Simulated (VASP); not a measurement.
Write the native input for VASP 6.6.1 that does the following.

```yaml
Task: G0W0 quasiparticle levels
Functional: PBEsol
Potentials_or_basis: VASP PAW PBE potentials, release 64 (Mg_GW, Se_GW)
Cutoff: 500 eV
k_mesh: 3 × 3 × 2
Occupations: gaussian, width 0.01 eV
Spin: no spin polarisation
Dipole_correction: no
GW_scheme: G0W0
GW_iterations: 1
Cutoff_of_the_response_function: 60
Frequency_points: 48
Empty_bands: 215
Further_INCAR_settings: ALGO = EVGW0; EDIFF = 1e-08; NBANDS = 223
```

The system is MgSe.

```
CELL_PARAMETERS angstrom
3.84604 0.00000 0.00000
-1.92302 3.33077 0.00000
0.00000 0.00000 6.41603
ATOMIC_POSITIONS crystal
Mg 0.00000 0.00000 0.00000
Mg 0.00000 0.00000 0.50000
Se 0.33333 0.66667 0.25000
Se 0.66667 0.33333 0.75000
```

The input as run:

POSCAR

```
MgSe
1.0
    3.8460412517      0.0000000000      0.0000000000
   -1.9230206259      3.3307694280      0.0000000000
    0.0000000000      0.0000000000      6.4160308859
Mg Se
2 2
Direct
    0.0000000000      0.0000000000      0.0000000000
    0.0000000000      0.0000000000      0.5000000000
    0.3333333333      0.6666666667      0.2500000000
    0.6666666667      0.3333333333      0.7500000000
```

INCAR.step1

```
SYSTEM = MgSe
PREC = Accurate
ENCUT = 500
EDIFF = 1E-8
ISMEAR = 0
SIGMA = 0.01
LREAL = .FALSE.
LASPH = .TRUE.
NELM = 60
ALGO = Normal
LWAVE = .TRUE.
LCHARG = .FALSE.
GGA = PS
```

INCAR.step2

```
SYSTEM = MgSe
PREC = Accurate
ENCUT = 500
EDIFF = 1E-8
ISMEAR = 0
SIGMA = 0.01
LREAL = .FALSE.
LASPH = .TRUE.
NELM = 1
ALGO = Exact
LWAVE = .TRUE.
LCHARG = .FALSE.
GGA = PS
NBANDS = 223
LOPTICS = .TRUE.
ISTART = 1
```

INCAR.step3

```
SYSTEM = MgSe
PREC = Accurate
ENCUT = 500
EDIFF = 1E-8
ISMEAR = 0
SIGMA = 0.01
LREAL = .FALSE.
LASPH = .TRUE.
ALGO = EVGW0
LWAVE = .FALSE.
LCHARG = .FALSE.
GGA = PS
NELMGW = 1
NBANDS = 223
ENCUTGW = 60
NOMEGA = 48
PRECFOCK = Fast
ISTART = 1
NBANDSGW = 16
```

KPOINTS

```
regular mesh
0
G
  3 3 2
  0 0 0
```

Potentials or basis: VASP PAW PBE potentials, release 64 (Mg_GW, Se_GW).

Command:

```console
$ cat potpaw_PBE.64/Mg_GW/POTCAR potpaw_PBE.64/Se_GW/POTCAR > POTCAR
$ cp INCAR.step1 INCAR
$ mpirun -np 1 vasp_std > vasp.out
$ cp INCAR.step2 INCAR
$ mpirun -np 1 vasp_std > vasp.out
$ cp INCAR.step3 INCAR
$ mpirun -np 1 vasp_std > vasp.out
```

Results of the run:

The quasiparticle gap is 3.26 eV, the least direct quasiparticle gap is 3.41 eV and the band gap of the starting levels on the mesh is 2.24 eV. The least direct gap of the starting levels on the mesh is 2.24 eV.

Caveat: the k points lie up to 0.63 Å⁻¹ apart; bands, screening cutoff and mesh are small and nothing is extrapolated, so the quasiparticle values aren't converged.

Run time: 98 s on 1 thread of Intel(R) Xeon(R) 6975P-C (Granite Rapids) (shared host), peak memory 0.87 GiB.
